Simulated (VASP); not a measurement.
# Hf4H3 (P-6m2) in VASP: notebook

The runs below take Hf4H3 through single point, with PBE.

All numbers are computed with VASP 6.6.1; they aren't measurements. Logs are shortened: lines on timing, memory, paths and dates and some standing lists are left out, and cuts for length are marked.

## 1. The cell of the first run

The structure is hexagonal, space group P-6m2 (No. 187). Conventional cell: a = 4.259 Å, b = 4.259 Å, c = 8.059 Å, α = 90.00°, β = 90.00°, γ = 120.00°. Hf (site symmetry -6m2) has 5 Hf at 2.46 to 2.64 Å and 6 H at 2.76 Å within 3.2 Å. Hf (site symmetry 3m) has 5 Hf at 2.64 to 3.61 Å and 6 H at 2.83 Å within 3.7 Å. Hf (site symmetry -6m2) has 3 Hf at 2.46 Å and 6 H at 2.76 Å within 3.2 Å. Within 3.3 Å of H (site symmetry 3m) lie 2 H at 2.49 to 2.78 Å and 9 Hf at 2.76 to 2.83 Å. H (site symmetry -6m2) has 2 H at 2.78 Å and 6 Hf at 2.83 Å within 3.7 Å.

The cell was generated, and may not be a known phase.

## 2. Single point, PBE

Contents of INCAR:

```
SYSTEM = Hf4H3
PREC     = Accurate       ! precision mode
ENCUT    = 500            ! plane-wave cutoff, eV
EDIFF    = 1E-6           ! SCF threshold, eV
ISMEAR   = 0              ! smearing method
SIGMA    = 0.2            ! smearing width, eV
LREAL    = .False.        ! projectors in reciprocal space
LASPH    = .True.         ! aspherical terms in the spheres
NELM     = 120            ! most SCF steps
ALGO     = Normal         ! electronic algorithm
ISIF     = 2              ! what is computed and relaxed
LWAVE    = .False.        ! write WAVECAR
LCHARG   = .False.        ! write CHGCAR
GGA      = PE             ! functional
NBANDS   = 30             ! bands
GGA_COMPAT= .False.
```

Contents of KPOINTS:

```
Automatic mesh
0
Gamma
  4 4 3
  0 0 0
```

Contents of POSCAR:

```
Hf4H3
1.0
    4.2592403293     -0.0000000025      0.0000000000
   -2.1296201625      3.6886103273      0.0000000000
    0.0000000000      0.0000000000      8.0589511481
Hf H
4 3
Direct
    0.3333333333      0.6666666667      0.5000000000
    0.3333333333      0.6666666667      0.8272452052
    0.3333333333      0.6666666667      0.1727547948
    0.6666666667      0.3333333333      0.5000000000
    0.0000000000      0.0000000000      0.3455403534
    0.0000000000      0.0000000000      0.6544596466
    0.0000000000      0.0000000000      0.0000000000
```

Potentials or basis: VASP PAW PBE potentials, release 64 (Hf_pv, H).

Started as:

```bash
$ cat potpaw_PBE.64/Hf_pv/POTCAR potpaw_PBE.64/H/POTCAR > POTCAR
$ mpirun -np 1 vasp_std > vasp.out
```

OUTCAR:

```text
SYSTEM = Hf4H3
   PREC = Accurate
   ENCUT = 500
   EDIFF = 1E-6
   ISMEAR = 0
   LREAL = .False.
   LASPH = .True.
   NELM = 120
   ISIF = 2
   GGA = PE

 ion  position               nearest neighbor table
   1  0.333  0.667  0.500-   4 2.46   4 2.46   4 2.46   2 2.64   3 2.64
   2  0.333  0.667  0.827-   1 2.64   3 2.78   4 3.61   4 3.61   4 3.61
   3  0.333  0.667  0.173-   1 2.64   2 2.78   4 3.61   4 3.61   4 3.61
   4  0.667  0.333  0.500-   1 2.46   1 2.46   1 2.46   2 3.61   3 3.61   2 3.61   3 3.61   3 3.61
                             2 3.61
   5  0.000  0.000  0.346-
   6  0.000  0.000  0.654-
   7  0.000  0.000  0.000-

  LATTYP: Found a hexagonal cell.
 ALAT       =     4.2592403293
 C/A-ratio  =     1.8921099832

  Lattice vectors:

 A1 = (   4.2592403293,  -0.0000000025,   0.0000000000)
 A2 = (  -2.1296201625,   3.6886103273,   0.0000000000)
 A3 = (   0.0000000000,   0.0000000000,   8.0589511481)

Analysis of symmetry for initial positions (statically):
=====================================================================
 Subroutine PRICEL returns:
 Original cell was already a primitive cell.

 Routine SETGRP: Setting up the symmetry group for a
 hexagonal supercell.

 Subroutine GETGRP returns: Found 12 space group operations
 (whereof 12 operations were pure point group operations)
 out of a pool of 24 trial point group operations.

The static configuration has the point symmetry D_3h.

Analysis of symmetry for dynamics (positions and initial velocities):
=====================================================================
 Subroutine PRICEL returns:
 Original cell was already a primitive cell.

 Routine SETGRP: Setting up the symmetry group for a
 hexagonal supercell.

 Subroutine GETGRP returns: Found 12 space group operations
 (whereof 12 operations were pure point group operations)
 out of a pool of 24 trial point group operations.

The dynamic configuration has the point symmetry D_3h.

 Subroutine INISYM returns: Found 12 space group operations
 (whereof 12 operations are pure point group operations),
 and found     1 'primitive' translations

----------------------------------------------------------------------------------------

                                     Primitive cell

[... 84 lines left out ...]
   LREAL  =      F    real-space projection
   EDIFFG = 0.1E-04   stopping-criterion for IOM
   NSW    =      0    number of steps for IOM
   IBRION =     -1    ionic relax: 0-MD 1-quasi-New 2-CG
   NFREE  =      0    steps in history (QN), initial steepest desc. (CG)
   ISIF   =      2    stress and relaxation
   ISYM   =      2    0-nonsym 1-usesym 2-fastsym
   POTIM  = 0.5000    time-step for ionic-motion
   TEBEG  =    0.0;   TEEND  =   0.0 temperature during run
   PSTRESS=    0.0 pullay stress
   NELECT =      43.0000    total number of electrons
   NUPDOWN=      -1.0000    fix difference up-down
   EMIN   =  10.00;   EMAX   =-10.00  energy-range for DOS
   EFERMI =   0.00;   METHOD = LEGACY
   ISMEAR =     0;   SIGMA  =   0.20  broadening in eV -4-tet -1-fermi 0-gaus
   EFERMI_NEDOS =   21; number of points for ismear=-14 and -15
   IALGO  =     38    algorithm
   IMIX   =      4    mixing-type and parameters
     AMIX     =   0.40;   BMIX     =  1.00
     AMIX_MAG =   1.60;   BMIX_MAG =  1.00
  volume/ion in A,a.u.               =      18.09       122.06
  Fermi-wavevector in a.u.,A,eV,Ry     =   1.142194  2.158433 17.750254  1.304607
  Thomas-Fermi vector in A             =   2.278892
   LORBIT       =      0    0 simple, 1 ext, 2 COOP (PROOUT), +10 PAW based schemes
   GGA     = PE    functional components
   LHFCALC =     F    Hartree Fock is set to
   AEXX    =    0.0000 exact exchange contribution
   IVDW    =     0    specifies the selected vdW correction
   LEPSILON=     F    determine dielectric tensor
   LRPA    =     F    only Hartree local field effects (RPA)
 non-spin polarized calculation
 Gauss-broadening in eV      SIGMA  =   0.20
  energy-cutoff  :      500.00
  volume of cell :      126.61
 maximum number of plane-waves:      3263
 NGX is ok and might be reduce to    32

 number of electron      43.0000000 magnetization

 Free energy of the ion-electron system (eV)
  ---------------------------------------------------
  ext. energy  EPLUGINS =         0.00000000
  ---------------------------------------------------
  free energy    TOTEN  =       -39.63043221 eV

  energy without entropy =      -39.50760026  energy(sigma->0) =      -39.56901623

 E-fermi :   2.7920     XC(G=0):  -9.9009

 val. band max:        2.7675496480   @ k =   0.2500   0.2500   0.3333
 cond. band min:       2.9184523544   @ k =   0.0000   0.0000   0.3333
 fundamental gap:      0.1509027064
 Fermi energy:         2.7920345456

 k-point     1 :       0.0000    0.0000    0.0000
  band No.  band energies     occupation
      1     -29.0261      2.00000
      2     -28.9304      2.00000
      3     -28.9304      2.00000
      4     -28.8476      2.00000
      5     -28.8476      2.00000
      6     -28.6898      2.00000
[... 253 lines left out ...]
     29       5.0656      0.00000
     30       5.3725      0.00000

------------------------ aborting loop because EDIFF is reached ----------------------------------------

  FORCE on cell =-STRESS in cart. coord.  units (eV):
  Direction    XX          YY          ZZ          XY          YZ          ZX
  --------------------------------------------------------------------------------------
  -------------------------------------------------------------------------------------
  Total       -0.6018167     -0.6018167     -0.4271403      0.0000000     -0.0000000      0.0000000
  in kB       -7.6155514     -7.6155514     -5.4051492      0.0000000     -0.0000000      0.0000000
  external PRESSURE =      -6.8787507 kB  Pullay stress =       0.0000000 kB

 VOLUME and BASIS-vectors are now :
 -----------------------------------------------------------------------------
  energy-cutoff  :      500.00
  volume of cell :      126.61
      direct lattice vectors                 reciprocal lattice vectors
     4.259240329 -0.000000003  0.000000000     0.234783652  0.135552405  0.000000000
    -2.129620163  3.688610327  0.000000000     0.000000000  0.271104810  0.000000000
     0.000000000  0.000000000  8.058951148     0.000000000  0.000000000  0.124085626

 POSITION                                       TOTAL-FORCE (eV/Angst)
 -----------------------------------------------------------------------------------
      0.00000      2.45907      4.02948        -0.000000      0.000000      0.000000
      0.00000      2.45907      6.66673         0.000000      0.000000      0.077566
      0.00000      2.45907      1.39222         0.000000      0.000000     -0.077566
      2.12962      1.22954      4.02948         0.000000      0.000000      0.000000
      0.00000      0.00000      2.78469        -0.000000     -0.000000      0.021914
      0.00000      0.00000      5.27426        -0.000000     -0.000000     -0.021914
      0.00000      0.00000      0.00000        -0.000000     -0.000000      0.000000
 -----------------------------------------------------------------------------------
    total drift:                                0.000000     -0.000000     -0.000000

  FREE ENERGIE OF THE ION-ELECTRON SYSTEM (eV)
  ---------------------------------------------------
  free  energy   TOTEN  =       -39.6304322096 eV

  energy  without entropy=      -39.5076002556  energy(sigma->0) =      -39.56901623
```

OSZICAR:

```text
N       E                     dE             d eps       ncg     rms          rms(c)
DAV:   1     0.173668702504E+03    0.17367E+03   -0.21989E+04   480   0.124E+03
DAV:   2    -0.316373614729E+02   -0.20531E+03   -0.19554E+03   556   0.322E+02
DAV:   3    -0.455473299812E+02   -0.13910E+02   -0.13187E+02   672   0.496E+01
DAV:   4    -0.458824390191E+02   -0.33511E+00   -0.33393E+00   626   0.825E+00
DAV:   5    -0.458887058289E+02   -0.62668E-02   -0.62640E-02   682   0.108E+00    0.705E+01
DAV:   6    -0.484364421967E+02   -0.25477E+01   -0.15399E+02   612   0.283E+01    0.395E+01
DAV:   7    -0.419633440451E+02    0.64731E+01   -0.74418E+01   672   0.201E+01    0.338E+01
DAV:   8    -0.397651271113E+02    0.21982E+01   -0.30209E+01   660   0.169E+01    0.576E+00
DAV:   9    -0.396490607431E+02    0.11607E+00   -0.18323E+00   650   0.528E+00    0.375E+00
DAV:  10    -0.396351331880E+02    0.13928E-01   -0.18122E-01   640   0.218E+00    0.192E+00
DAV:  11    -0.396308645834E+02    0.42686E-02   -0.49741E-02   634   0.835E-01    0.102E+00
DAV:  12    -0.396310522310E+02   -0.18765E-03   -0.90239E-03   634   0.364E-01    0.321E-01
DAV:  13    -0.396304411465E+02    0.61108E-03   -0.37202E-03   650   0.214E-01    0.131E-01
DAV:  14    -0.396304388874E+02    0.22592E-05   -0.16309E-04   616   0.595E-02    0.963E-02
DAV:  15    -0.396304319085E+02    0.69789E-05   -0.52408E-05   642   0.405E-02    0.353E-02
DAV:  16    -0.396304320613E+02   -0.15287E-06   -0.10230E-05   608   0.152E-02    0.149E-02
DAV:  17    -0.396304322096E+02   -0.14826E-06   -0.13630E-06   396   0.550E-03
   1 F= -.39630432E+02 E0= -.39569016E+02  d E =-.122832E+00
```

It took 47 s on 1 thread of Intel Xeon 8481C, shared host; peak memory 0.24 GiB.

Results:

* Free energy: -39.6304 eV
* Pressure: -0.7 GPa
* Largest force: 0.078 eV/Å
* Band gap on the k mesh: zero (an odd number of electrons rules out a gap without spin polarisation)

Forces on the atoms (eV/Å):
```
Hf   0.000  0.000  0.000
Hf   0.000  0.000  0.078
Hf   0.000  0.000 -0.078
Hf   0.000  0.000  0.000
H    0.000  0.000  0.022
H    0.000  0.000 -0.022
H    0.000  0.000  0.000
```

Caveat: the k points lie up to 0.43 Å⁻¹ apart, too coarse for converged energies and pressures of a metal; spin-orbit coupling is left out, which moves the levels of the heavy elements; an odd number of electrons without spin polarisation forces a metal; a magnetic or distorted state may lie lower.

## 3. Single point, PBE

This run uses another cell than the first one, of 20.08 Å³/atom.

INCAR is that of step 2.

Contents of KPOINTS:

```
Automatic mesh
0
Gamma
  5 5 2
  0 0 0
```

Contents of POSCAR:

```
Hf4H3
1.0
    4.2954137661      0.0000000000      0.0000000000
   -2.1477068830      3.7199374412      0.0000000000
    0.0000000000      0.0000000000      8.7978635555
Hf H
4 3
Direct
    0.0000000000      0.0000000000      0.0000000000
    0.3333333333      0.6666666667      0.0000000000
    0.3333333333      0.6666666667      0.3014671897
    0.3333333333      0.6666666667      0.6985328103
    0.6666666667      0.3333333333      0.5000000000
    0.0000000000      0.0000000000      0.5000000000
    0.3333333333      0.6666666667      0.5000000000
```

Potentials or basis: VASP PAW PBE potentials, release 64 (Hf_pv, H).

Started as:

```bash
$ cat potpaw_PBE.64/Hf_pv/POTCAR potpaw_PBE.64/H/POTCAR > POTCAR
$ mpirun -np 1 vasp_std > vasp.out
```

Wall time 61 s (1 thread of Intel Xeon 8481C, shared host); peak memory 0.25 GiB.

It converged, with:

```yaml
Free_energy: -38.9501 eV
Pressure: -0.2 GPa
Largest_force: 0.009 eV/Å
Band_gap_on_the_k_mesh: zero (an odd number of electrons rules out a gap without spin polarisation)
```

Forces in eV/Å, atoms in the order of the input:
```
Hf   0.000  0.000  0.000
Hf   0.000  0.000  0.000
Hf   0.000  0.000 -0.009
Hf   0.000  0.000  0.009
H    0.000  0.000  0.000
H    0.000  0.000  0.000
H    0.000  0.000  0.000
```

Stress tensor (GPa, compression positive):
```
-0.13  0.00  0.00
 0.00 -0.13  0.00
 0.00  0.00 -0.45
```

Levels at points of the mesh, in eV from the Fermi level:
```
           k point  band 19  band 20  band 21  band 22  band 23  band 24
(0.00, 0.00, 0.00)    -0.89     0.26     0.26     0.49     0.49     0.53
(0.00, 0.00, 0.50)    -0.95    -0.86     0.46     0.46     0.47     0.47
```

Caveat: spin-orbit coupling is left out, which moves the levels of the heavy elements; an odd number of electrons without spin polarisation forces a metal; a magnetic or distorted state may lie lower.

The gap in the log of VASP goes by the Fermi energy; the results here count the filled bands.